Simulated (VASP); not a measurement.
**PrAs3: single point with PBE**

The system is PrAs3.

```xyz
4
Lattice="4.4686 0.0000 0.0000 0.0000 4.4686 0.0000 0.0000 0.0000 4.4686" Properties=species:S:1:pos:R:3 pbc="T T T"
Pr    0.0000    0.0000    0.0000
As    0.0000    2.2343    2.2343
As    2.2343    0.0000    2.2343
As    2.2343    2.2343    0.0000
```

```json
{
  "Program": "VASP 6.6.1",
  "Task": "single point",
  "Functional": "PBE",
  "Potentials or basis": "VASP PAW PBE potentials, release 64 (Pr, As)",
  "Cutoff": "600 eV",
  "k mesh": "4 × 4 × 4",
  "Occupations": "methfessel-paxton, width 0.3 eV",
  "Spin": "collinear spin, ferromagnetic start",
  "Starting moments": "[2.0, 0.0, 0.0, 0.0] μB"
}
```

* Pressure: -6.3 GPa
* Band gap on the k mesh: zero (filled and empty bands overlap)
* Net moment: 0.00 μB per cell
* Valence electrons inside the program's atomic spheres: Pr 9.91; As 2.65

Levels at points of the mesh, in eV from the Fermi level:
Spin up:
```tsv
k point	band 12	band 13	band 14	band 15	band 16	band 17
(0.00, 0.00, 0.00)	-0.89	-0.89	0.24	0.33	0.33	0.33
(0.50, 0.00, 0.00)	-1.55	-1.55	-0.86	0.20	0.20	0.20
(0.50, 0.50, 0.00)	-1.57	-1.23	-1.23	0.14	0.14	0.16
(0.50, 0.50, 0.50)	-0.02	-0.02	-0.02	0.18	0.18	0.18
```
Spin down:
| k point | band 12 | band 13 | band 14 | band 15 | band 16 | band 17 |
| --- | --- | --- | --- | --- | --- | --- |
| (0.00, 0.00, 0.00) | -0.89 | -0.89 | 0.24 | 0.33 | 0.33 | 0.33 |
| (0.50, 0.00, 0.00) | -1.55 | -1.55 | -0.86 | 0.20 | 0.20 | 0.20 |
| (0.50, 0.50, 0.00) | -1.57 | -1.23 | -1.23 | 0.14 | 0.14 | 0.16 |
| (0.50, 0.50, 0.50) | -0.02 | -0.02 | -0.02 | 0.18 | 0.18 | 0.18 |

Run time: 3.2 min on 1 thread of Intel Xeon 8481C, on a shared host, peak memory 0.28 GiB.

Caveat: the magnetic or orbital state may not be the lowest; the cell stands under tension; the moments typed at the start vanished in this run; spin-orbit coupling is left out, which moves the levels of the heavy elements; semilocal functionals describe open f shells poorly, which spoils levels, moments and volumes. The state reached can hang on the start; a lower one may exist.
